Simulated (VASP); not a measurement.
# B7P (Fm-3m) in VASP: notebook

Runs on B7P. Level: PBE. Tasks: single point, relaxation of cell and atoms.

Everything below comes from runs of VASP 6.6.1. Logs are shortened: lines on timing, memory, paths and dates and some standing lists are left out, and cuts for length are marked.

### 1 The cell of the first run

It takes space group Fm-3m (No. 225, cubic). The conventional cell has a = 5.993 Å, b = 5.993 Å, c = 5.993 Å, α = 90.00°, β = 90.00°, γ = 90.00°. B (site symmetry m-3m) has 12 B at 2.12 Å within 2.8 Å. Within 2.8 Å of B (site symmetry mmm) lie 10 B at 2.12 Å and 2 P at 2.12 Å. P (site symmetry m-3m) has 12 B at 2.12 Å within 2.8 Å.

The cell was generated, and may not be a known phase.

### 2 Single point, PBE

Input file INCAR:

```
PREC = Accurate ; ENCUT = 520
EDIFF = 1E-7 ; ISMEAR = 0
SIGMA = 0.1 ; LREAL = False
LASPH = True ; NELM = 100
ALGO = Normal ; ISIF = 2
LWAVE = False ; LCHARG = False
GGA = PE ; NBANDS = 23
```

Input file KPOINTS:

```
Automatic mesh
0
Gamma
  12 12 12
```

Input file POSCAR:

```
B7P
1.0
    0.0000000000      2.9966997427      2.9966997427
    2.9966997427      0.0000000000      2.9966997427
    2.9966997427      2.9966997427      0.0000000000
B P
7 1
Direct
    0.5000000000      0.5000000000      0.5000000000
    0.5000000000      0.0000000000      0.0000000000
    0.5000000000      0.0000000000      0.5000000000
    0.0000000000      0.5000000000      0.5000000000
    0.0000000000      0.5000000000      0.0000000000
    0.5000000000      0.5000000000      0.0000000000
    0.0000000000      0.0000000000      0.5000000000
    0.0000000000      0.0000000000      0.0000000000
```

Potentials or basis: VASP PAW PBE potentials, release 64 (B, P).

Command:

```console
cat potpaw_PBE.64/B/POTCAR potpaw_PBE.64/P/POTCAR > POTCAR
mpirun -np 1 vasp_std > vasp.out
```

OUTCAR:

```text
PREC = Accurate
   ENCUT = 520
   EDIFF = 1E-7
   ISMEAR = 0
   LREAL = False
   LASPH = True
   NELM = 100
   ISIF = 2
   GGA = PE

 ion  position               nearest neighbor table
   1  0.500  0.500  0.500-   3 2.12   4 2.12   6 2.12   2 2.12   5 2.12   6 2.12   2 2.12   3 2.12
                             7 2.12   4 2.12   5 2.12   7 2.12
   2  0.500  0.000  0.000-   3 2.12   6 2.12   8 2.12   1 2.12   3 2.12   7 2.12   1 2.12   5 2.12
                             6 2.12   5 2.12   7 2.12   8 2.12
   3  0.500  0.000  0.500-   1 2.12   2 2.12   7 2.12   2 2.12   6 2.12   8 2.12   1 2.12   4 2.12
                             6 2.12   4 2.12   7 2.12   8 2.12
   4  0.000  0.500  0.500-   1 2.12   5 2.12   7 2.12   5 2.12   6 2.12   8 2.12   3 2.12   7 2.12
                             8 2.12   1 2.12   3 2.12   6 2.12
   5  0.000  0.500  0.000-   4 2.12   6 2.12   8 2.12   1 2.12   4 2.12   7 2.12   2 2.12   7 2.12
                             8 2.12   1 2.12   2 2.12   6 2.12
   6  0.500  0.500  0.000-   1 2.12   2 2.12   5 2.12   1 2.12   3 2.12   4 2.12   2 2.12   3 2.12
                             8 2.12   4 2.12   5 2.12   8 2.12
   7  0.000  0.000  0.500-   3 2.12   4 2.12   8 2.12   2 2.12   5 2.12   8 2.12   1 2.12   4 2.12
                             5 2.12   1 2.12   2 2.12   3 2.12
   8  0.000  0.000  0.000-   2 2.12   5 2.12   7 2.12   3 2.12   4 2.12   7 2.12   4 2.12   5 2.12
                             6 2.12   2 2.12   3 2.12   6 2.12

  LATTYP: Found a face centered cubic cell.
 ALAT       =     5.9933994854

  Lattice vectors:

 A1 = (   0.0000000000,   2.9966997427,   2.9966997427)
 A2 = (   2.9966997427,   0.0000000000,   2.9966997427)
 A3 = (   2.9966997427,   2.9966997427,   0.0000000000)

Analysis of symmetry for initial positions (statically):
=====================================================================
 Subroutine PRICEL returns:
 Original cell was already a primitive cell.

 Routine SETGRP: Setting up the symmetry group for a
 face centered cubic supercell.

 Subroutine GETGRP returns: Found 48 space group operations
 (whereof 48 operations were pure point group operations)
 out of a pool of 48 trial point group operations.

The static configuration has the point symmetry O_h .

Analysis of symmetry for dynamics (positions and initial velocities):
=====================================================================
 Subroutine PRICEL returns:
 Original cell was already a primitive cell.

 Routine SETGRP: Setting up the symmetry group for a
 face centered cubic supercell.

 Subroutine GETGRP returns: Found 48 space group operations
 (whereof 48 operations were pure point group operations)
 out of a pool of 48 trial point group operations.

The dynamic configuration has the point symmetry O_h .

 Subroutine INISYM returns: Found 48 space group operations
 (whereof 48 operations are pure point group operations),
 and found     1 'primitive' translations

----------------------------------------------------------------------------------------

                                     Primitive cell

  volume of cell :      53.8220

  direct lattice vectors                    reciprocal lattice vectors
     0.000000000  2.996699743  2.996699743    -0.166850216  0.166850216  0.166850216
     2.996699743  0.000000000  2.996699743     0.166850216 -0.166850216  0.166850216
     2.996699743  2.996699743  0.000000000     0.166850216  0.166850216 -0.166850216

  length of vectors
     4.237973418  4.237973418  4.237973418     0.288993052  0.288993052  0.288993052

  position of ions in fractional coordinates (direct lattice)
     0.500000000  0.500000000  0.500000000
     0.500000000  0.000000000  0.000000000
     0.500000000  0.000000000  0.500000000
     0.000000000  0.500000000  0.500000000
     0.000000000  0.500000000  0.000000000
     0.500000000  0.500000000  0.000000000
     0.000000000  0.000000000  0.500000000
     0.000000000  0.000000000  0.000000000

  ion indices of the primitive-cell ions
   primitive index   ion index
                 1           1
                 2           2
                 3           3
                 4           4
                 5           5
                 6           6
                 7           7
                 8           8

----------------------------------------------------------------------------------------

 KPOINTS: Automatic mesh

Automatic generation of k-mesh.
 Grid dimensions read from file:
 generate k-points for:   12   12   12

 Generating k-lattice:

  Cartesian coordinates                     Fractional coordinates (reciprocal lattice)
    -0.013904185  0.013904185  0.013904185     0.083333333  0.000000000  0.000000000
     0.013904185 -0.013904185  0.013904185     0.000000000  0.083333333  0.000000000
     0.013904185  0.013904185 -0.013904185     0.000000000  0.000000000  0.083333333

  Length of vectors
     0.024082754  0.024082754  0.024082754

  Shift w.r.t. Gamma in fractional coordinates (k-lattice)
     0.000000000  0.000000000  0.000000000

 Subroutine IBZKPT returns following result:
 ===========================================

 Found     72 irreducible k-points:

 Following reciprocal coordinates:
            Coordinates               Weight
  0.000000  0.000000  0.000000      1.000000
  0.083333  0.000000  0.000000      8.000000
  0.166667  0.000000  0.000000      8.000000
  0.250000  0.000000  0.000000      8.000000
  0.333333  0.000000  0.000000      8.000000
  0.416667  0.000000  0.000000      8.000000
[... 16 lines left out ...]
  0.500000  0.166667  0.000000     24.000000
 -0.416667  0.166667  0.000000     24.000000
 [... further k-points ...]
   k-points           NKPTS =     72   k-points in BZ     NKDIM =     72   number of bands    NBANDS=     23
   number of dos      NEDOS =    301   number of ions     NIONS =      8
   total plane-waves  NPLWV =  32768
   dimension x,y,z NGX =    32 NGY =   32 NGZ =   32
   dimension x,y,z NGXF=    64 NGYF=   64 NGZF=   64
   ions per type =               7   1
   NGX,Y,Z   is equivalent  to a cutoff of  12.55, 12.55, 12.55 a.u.
   NGXF,Y,Z  is equivalent  to a cutoff of  25.11, 25.11, 25.11 a.u.
 SYSTEM =  unknown system
   PREC   = accura    normal or accurate (medium, high low for compatibility)
   ISTART =      0    job   : 0-new  1-cont  2-samecut
   ICHARG =      2    charge: 1-file 2-atom 10-const
   ISPIN  =      1    spin polarized calculation?
   LNONCOLLINEAR =      F non collinear calculations
   LSORBIT =      F    spin-orbit coupling
   LASPH  =      T    aspherical Exc in radial PAW
   ENCUT  =  520.0 eV  38.22 Ry    6.18 a.u.   7.88  7.88  7.88*2*pi/ulx,y,z
   NELM   =    100;   NELMIN=  2; NELMDL= -5     # of ELM steps
   EDIFF  = 0.1E-06   stopping-criterion for ELM
   LREAL  =      F    real-space projection
   EDIFFG = 0.1E-05   stopping-criterion for IOM
   NSW    =      0    number of steps for IOM
   IBRION =     -1    ionic relax: 0-MD 1-quasi-New 2-CG
   NFREE  =      0    steps in history (QN), initial steepest desc. (CG)
   ISIF   =      2    stress and relaxation
   ISYM   =      2    0-nonsym 1-usesym 2-fastsym
   POTIM  = 0.5000    time-step for ionic-motion
   TEBEG  =    0.0;   TEEND  =   0.0 temperature during run
   PSTRESS=    0.0 pullay stress
   NELECT =      26.0000    total number of electrons
   NUPDOWN=      -1.0000    fix difference up-down
   EMIN   =  10.00;   EMAX   =-10.00  energy-range for DOS
   EFERMI =   0.00;   METHOD = LEGACY
   ISMEAR =     0;   SIGMA  =   0.10  broadening in eV -4-tet -1-fermi 0-gaus
   EFERMI_NEDOS =   21; number of points for ismear=-14 and -15
   IALGO  =     38    algorithm
   IMIX   =      4    mixing-type and parameters
     AMIX     =   0.40;   BMIX     =  1.00
     AMIX_MAG =   1.60;   BMIX_MAG =  1.00
  volume/ion in A,a.u.               =       6.73        45.40
  Fermi-wavevector in a.u.,A,eV,Ry     =   1.284535  2.427420 22.450035  1.650031
  Thomas-Fermi vector in A             =   2.416723
   LORBIT       =      0    0 simple, 1 ext, 2 COOP (PROOUT), +10 PAW based schemes
   GGA     = PE    functional components
   LHFCALC =     F    Hartree Fock is set to
   AEXX    =    0.0000 exact exchange contribution
   IVDW    =     0    specifies the selected vdW correction
   LEPSILON=     F    determine dielectric tensor
   LRPA    =     F    only Hartree local field effects (RPA)
 non-spin polarized calculation
 Gauss-broadening in eV      SIGMA  =   0.10
  energy-cutoff  :      520.00
  volume of cell :       53.82
 maximum number of plane-waves:      1464
   NGX = 15   NGY = 15   NGZ = 15

 number of electron      26.0000000 magnetization

 Free energy of the ion-electron system (eV)
  ---------------------------------------------------
  ext. energy  EPLUGINS =         0.00000000
  ---------------------------------------------------
  free energy    TOTEN  =       -39.53097761 eV

  energy without entropy =      -39.52010454  energy(sigma->0) =      -39.52554108

 E-fermi :  11.1736     XC(G=0): -12.8407

 val. band max:       11.1719901210   @ k =  -0.2500   0.2500   0.0833
 cond. band min:      11.1948880020   @ k =  -0.2500   0.1667   0.0000
 fundamental gap:      0.0228978810
 Fermi energy:        11.1736433954

 k-point     1 :       0.0000    0.0000    0.0000
  band No.  band energies     occupation
      1      -8.2396      2.00000
      2       0.6933      2.00000
      3       0.6933      2.00000
      4       0.6933      2.00000
      5       1.8441      2.00000
      6       2.7824      2.00000
[... 15 lines left out ...]
     22      22.0582      0.00000
     23      22.0582      0.00000

 k-point     2 :       0.0833    0.0000    0.0000
  band No.  band energies     occupation
      1      -8.1708      2.00000
      2       0.0576      2.00000
      3       0.6842      2.00000
      4       0.6842      2.00000
      5       1.6442      2.00000
      6       3.2151      2.00000
[... 15 lines left out ...]
     22      21.8766      0.00000
     23      21.8995      0.00000

 k-point     3 :       0.1667    0.0000    0.0000
  band No.  band energies     occupation
      1      -7.9655      2.00000
      2      -1.1266      2.00000
      3       0.6683      2.00000
      4       0.6683      2.00000
      5       1.3363      2.00000
      6       3.2875      2.00000
[... 15 lines left out ...]
     22      21.3097      0.00000
     23      21.3097      0.00000

 k-point     4 :       0.2500    0.0000    0.0000
  band No.  band energies     occupation
      1      -7.6282      2.00000
      2      -2.3436      2.00000
      3       0.6686      2.00000
      4       0.6686      2.00000
      5       1.0805      2.00000
      6       2.8440      2.00000
[... 15 lines left out ...]
     22      20.2987      0.00000
     23      20.2987      0.00000

 k-point     5 :       0.3333    0.0000    0.0000
  band No.  band energies     occupation
      1      -7.1727      2.00000
      2      -3.4588      2.00000
      3       0.7005      2.00000
      4       0.7005      2.00000
      5       0.9092      2.00000
      6       2.4099      2.00000
[... 434 lines left out ...]
 k-point    22 :       0.4167    0.1667    0.0000
  band No.  band energies     occupation
      1      -6.7689      2.00000
      2      -3.5800      2.00000
      3      -0.9725      2.00000
      4      -0.1764      2.00000
      5       0.3339      2.00000
      6       2.6417      2.00000
[... 15 lines left out ...]
     22      17.5064      0.00000
     23      18.5879      0.00000

 k-point    23 :       0.5000    0.1667    0.0000
  band No.  band energies     occupation
      1      -6.2743      2.00000
      2      -4.3761      2.00000
      3      -1.2873      2.00000
      4      -0.0462      2.00000
      5       0.3308      2.00000
      6       2.9527      2.00000
[... 15 lines left out ...]
     22      17.3602      0.00000
     23      17.5092      0.00000

 k-point    24 :      -0.4167    0.1667    0.0000
  band No.  band energies     occupation
      1      -6.1636      2.00000
      2      -4.5306      2.00000
      3      -1.5159      2.00000
      4       0.1871      2.00000
      5       0.5080      2.00000
      6       2.8439      2.00000
[... 15 lines left out ...]
     22      16.8956      0.00000
     23      17.0544      0.00000

 [... further k-points ...]

------------------------ aborting loop because EDIFF is reached ----------------------------------------

  FORCE on cell =-STRESS in cart. coord.  units (eV):
  Direction    XX          YY          ZZ          XY          YZ          ZX
  --------------------------------------------------------------------------------------
  -------------------------------------------------------------------------------------
  Total       -0.1022499     -0.1022499     -0.1022499      0.0000000      0.0000000     -0.0000000
  in kB       -3.0437834     -3.0437834     -3.0437834      0.0000000      0.0000000     -0.0000000
  external PRESSURE =      -3.0437834 kB  Pullay stress =       0.0000000 kB

 VOLUME and BASIS-vectors are now :
 -----------------------------------------------------------------------------
  energy-cutoff  :      520.00
  volume of cell :       53.82
      direct lattice vectors                 reciprocal lattice vectors
     0.000000000  2.996699743  2.996699743    -0.166850216  0.166850216  0.166850216
     2.996699743  0.000000000  2.996699743     0.166850216 -0.166850216  0.166850216
     2.996699743  2.996699743  0.000000000     0.166850216  0.166850216 -0.166850216

 POSITION                                       TOTAL-FORCE (eV/Angst)
 -----------------------------------------------------------------------------------
      2.99670      2.99670      2.99670        -0.000000     -0.000000     -0.000000
      0.00000      1.49835      1.49835         0.000000      0.000000      0.000000
      1.49835      2.99670      1.49835         0.000000     -0.000000     -0.000000
      2.99670      1.49835      1.49835         0.000000      0.000000     -0.000000
      1.49835      0.00000      1.49835         0.000000      0.000000      0.000000
      1.49835      1.49835      2.99670         0.000000     -0.000000      0.000000
      1.49835      1.49835      0.00000         0.000000     -0.000000      0.000000
      0.00000      0.00000      0.00000        -0.000000      0.000000      0.000000
 -----------------------------------------------------------------------------------
    total drift:                                0.000000     -0.000000     -0.000000

  FREE ENERGIE OF THE ION-ELECTRON SYSTEM (eV)
  ---------------------------------------------------
  free  energy   TOTEN  =       -39.5309776099 eV

  energy  without entropy=      -39.5201045417  energy(sigma->0) =      -39.52554108
```

Wall time 62 s (1 thread of Intel Xeon Platinum 8259CL at 2.50GHz (Skylake/Cascade Lake), shared host); peak memory 0.21 GiB.

What came out:

| Quantity | Value |
| --- | --- |
| Free energy | -39.5310 eV |
| Pressure | -0.3 GPa |
| Band gap on the k mesh | zero (bands 13 and 14 overlap by 3.52 eV) |

### 3 Relaxation of cell and atoms, PBE

This run uses another cell than the first one, of 6.71 Å³/atom.

Input file INCAR:

```
SYSTEM = B7P
PREC = Accurate
ENCUT = 600
EDIFF = 1E-7
ISMEAR = 0
SIGMA = 0.1
LREAL = .False.
LASPH = .True.
NELM = 80
ALGO = Normal
ISIF = 3
LWAVE = .False.
LCHARG = .False.
GGA = PE
IBRION = 2
NSW = 100
EDIFFG = -0.01
```

Input file KPOINTS:

```
Automatic mesh
0
Gamma
  12 12 12
  0 0 0
```

POSCAR, as its differences from that of step 2:

```diff
@@ -2,5 +2,5 @@
 1.0
-    0.0000000000      2.9966997427      2.9966997427
-    2.9966997427      0.0000000000      2.9966997427
-    2.9966997427      2.9966997427      0.0000000000
+    0.0000000000      2.9941794350      2.9941794350
+    2.9941794350      0.0000000000      2.9941794350
+    2.9941794350      2.9941794350      0.0000000000
 B P
```

Potentials or basis: VASP PAW PBE potentials, release 64 (B, P).

Command:

```console
cat potpaw_PBE.64/B/POTCAR potpaw_PBE.64/P/POTCAR > POTCAR
mpirun -np 1 vasp_std > vasp.out
```

It took 75 s on 1 thread of Intel Xeon Platinum 8259CL at 2.50GHz (Skylake/Cascade Lake), shared host; peak memory 0.23 GiB.

The run converged. Its results:

```yaml
Free_energy: -39.5378 eV
Pressure_after_relaxing: 0.2 GPa
Band_gap_on_the_k_mesh: zero (bands 13 and 14 overlap by 3.52 eV)
```

Final structure:
```
B P
1.0
     0.00000    2.99418    2.99418
     2.99418    0.00000    2.99418
     2.99418    2.99418    0.00000
B P
7 1
Direct
  0.50000 0.50000 0.50000
  0.50000 0.00000 0.00000
  0.50000 0.00000 0.50000
  0.00000 0.50000 0.50000
  0.00000 0.50000 0.00000
  0.50000 0.50000 0.00000
  0.00000 0.00000 0.50000
  0.00000 0.00000 0.00000
```

Levels at points of the mesh, in eV from the Fermi level:
| k point | band 9 | band 10 | band 11 | band 12 | band 13 | band 14 | band 15 | band 16 | band 17 | band 18 |
| --- | --- | --- | --- | --- | --- | --- | --- | --- | --- | --- |
| (0.00, 0.00, 0.00) | -7.28 | -6.63 | -6.63 | -6.63 | -2.12 | -2.12 | -1.66 | 4.63 | 4.63 | 4.63 |
| (0.50, 0.00, 0.00) | -3.00 | -3.00 | -2.66 | -2.56 | -2.04 | -2.04 | 3.27 | 4.18 | 4.18 | 4.68 |
| (0.50, 0.50, 0.00) | -3.70 | -3.70 | -1.36 | -0.67 | -0.03 | -0.03 | 0.41 | 0.69 | 1.62 | 2.33 |

Caveat: the relaxation stopped at its first step, so nothing moved.

### 4 Relaxation of cell and atoms, PBE

This run uses another cell than the first one, of 6.76 Å³/atom.

Input file INCAR:

```
SYSTEM = B7P
PREC = Accurate
ENCUT = 500
EDIFF = 1E-7
ISMEAR = 0
SIGMA = 0.1
LREAL = .FALSE.
LASPH = .TRUE.
NELM = 120
ALGO = Normal
ISIF = 3
LWAVE = .FALSE.
LCHARG = .FALSE.
GGA = PE
IBRION = 2
NSW = 90
EDIFFG = -0.04
GGA_COMPAT = .FALSE.
NELMIN = 4
```

Input file KPOINTS:

```
Automatic mesh
0
G
  6 6 6
  0 0 0
```

POSCAR, as its differences from that of step 3:

```diff
@@ -2,5 +2,5 @@
 1.0
-    0.0000000000      2.9941794350      2.9941794350
-    2.9941794350      0.0000000000      2.9941794350
-    2.9941794350      2.9941794350      0.0000000000
+    0.0000000000      3.0020544530      3.0020544530
+    3.0020544530      0.0000000000      3.0020544530
+    3.0020544530      3.0020544530      0.0000000000
 B P
```

Command:

```console
cat potpaw_PBE.64/B/POTCAR potpaw_PBE.64/P/POTCAR > POTCAR
mpirun -np 1 vasp_std > vasp.out
```

Run time: 27 s. Hardware: 1 thread of Intel Xeon 8481C, shared host; peak memory 0.17 GiB.

The run converged. Its results:

| Quantity | Value |
| --- | --- |
| Free energy | -39.5524 eV |
| Relaxed volume | 6.68 Å³/atom |
| Relaxed cell | a = 4.228 Å, b = 4.228 Å, c = 4.228 Å, α = 60.00°, β = 60.00°, γ = 60.00° |
| Space group after relaxing (to 0.1 Å) | Fm-3m (No. 225) |
| Energy gained by relaxing | 0.3 meV/atom |
| Ionic steps | 2 |
| Pressure after relaxing | 0.8 GPa |
| Band gap on the k mesh | zero (bands 13 and 14 overlap by 3.54 eV) |

The path:
| step | energy change (eV) | largest force (eV/Å) | pressure (GPa) | volume (Å³) |
| --- | --- | --- | --- | --- |
| 1 | 0.0000 | 0.0000 | -2.04 | 54.11 |
| 2 | -0.0027 | 0.0000 | 0.77 | 53.44 |

Final structure:
```cif
data_structure
_symmetry_space_group_name_H-M 'P 1'
_symmetry_Int_Tables_number 1
_cell_length_a 4.2279
_cell_length_b 4.2279
_cell_length_c 4.2279
_cell_angle_alpha 60.000
_cell_angle_beta 60.000
_cell_angle_gamma 60.000
_cell_volume 53.44
loop_
_atom_site_label
_atom_site_type_symbol
_atom_site_fract_x
_atom_site_fract_y
_atom_site_fract_z
_atom_site_occupancy
B1 B 0.50000 0.50000 0.50000 1
B2 B 0.50000 0.00000 0.00000 1
B3 B 0.50000 0.00000 0.50000 1
B4 B 0.00000 0.50000 0.50000 1
B5 B 0.00000 0.50000 0.00000 1
B6 B 0.50000 0.50000 0.00000 1
B7 B 0.00000 0.00000 0.50000 1
P1 P 0.00000 0.00000 0.00000 1
```

Levels at points of the mesh, in eV from the Fermi level:
```tsv
k point	band 10	band 11	band 12	band 13	band 14	band 15	band 16	band 17
(0.00, 0.00, 0.00)	-6.76	-6.76	-6.76	-2.23	-2.23	-1.76	4.53	4.53
(0.50, 0.00, 0.00)	-3.13	-2.77	-2.67	-2.16	-2.16	3.17	4.09	4.09
(0.50, 0.50, 0.00)	-3.83	-1.49	-0.78	-0.15	-0.15	0.30	0.57	1.55
```

[end of part 1 of 2]

The gap in the log of VASP goes by the Fermi energy; the results here count the filled bands.